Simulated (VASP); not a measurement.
Here is a VASP 6.6.1 calculation.

File POSCAR:

```
B2AsN
1.0
    2.9886495554      0.0000000000      0.0000000000
    0.0000000000      2.9886495554      0.0000000000
    0.0000000000      0.0000000000      4.2744726611
N B As
1 2 1
Direct
    0.0000000000      0.0000000000      0.0000000000
    0.0000000000      0.5000000000      0.8013540284
    0.5000000000      0.0000000000      0.1986459716
    0.5000000000      0.5000000000      0.5000000000
```

File INCAR.step1:

```
PREC = Accurate
ENCUT = 660
ISMEAR = -1
SIGMA = 0.02
LREAL = False
LASPH = True
NELM = 120
NBANDS = 16
GGA = PE
ALGO = Normal
EDIFF = 1E-5
LWAVE = True
LCHARG = False
GGA_COMPAT = False
```

The input INCAR.step2:

```
PREC = Accurate
ENCUT = 660
EDIFF = 1E-6
ISMEAR = -1
SIGMA = 0.02
LREAL = False
LASPH = True
NELM = 120
ALGO = Normal
ISIF = 2
LWAVE = False
LCHARG = True
METAGGA = R2SCAN
LMIXTAU = True
LELF = True
LVHAR = True
NBANDS = 16
ISTART = 1
GGA_COMPAT = False
```

The input KPOINTS:

```
Automatic mesh
0
Gamma
  6 6 4
```

Potentials or basis: VASP PAW PBE potentials, release 64 (N, B, As).

Command:

```bash
$ cat potpaw_PBE.64/N/POTCAR potpaw_PBE.64/B/POTCAR potpaw_PBE.64/As/POTCAR > POTCAR
$ cp INCAR.step1 INCAR
$ mpirun -np 1 vasp_std > vasp.out
$ cp INCAR.step2 INCAR
$ mpirun -np 1 vasp_std > vasp.out
```

Q: Predict the pressure.

A: 0.9 GPa.

Q: What does it give for the band gap on the k mesh?

A: 0.17 eV.

Forces in eV/Å, atoms in the order of the input:
```
N    0.000  0.000  0.000
B    0.000  0.000  0.056
B    0.000  0.000 -0.056
As   0.000  0.000  0.000
```

Caveat: semilocal functionals underestimate gaps, and a narrow one can read as zero; the PAW data sets were made with another functional, which shifts forces and pressure a little.

Timing: the r2SCAN single point behind this (4 atoms in its input) needed 92 s of wall time on one MPI rank of Intel Xeon 8481C. The host was shared, so the time is rough.
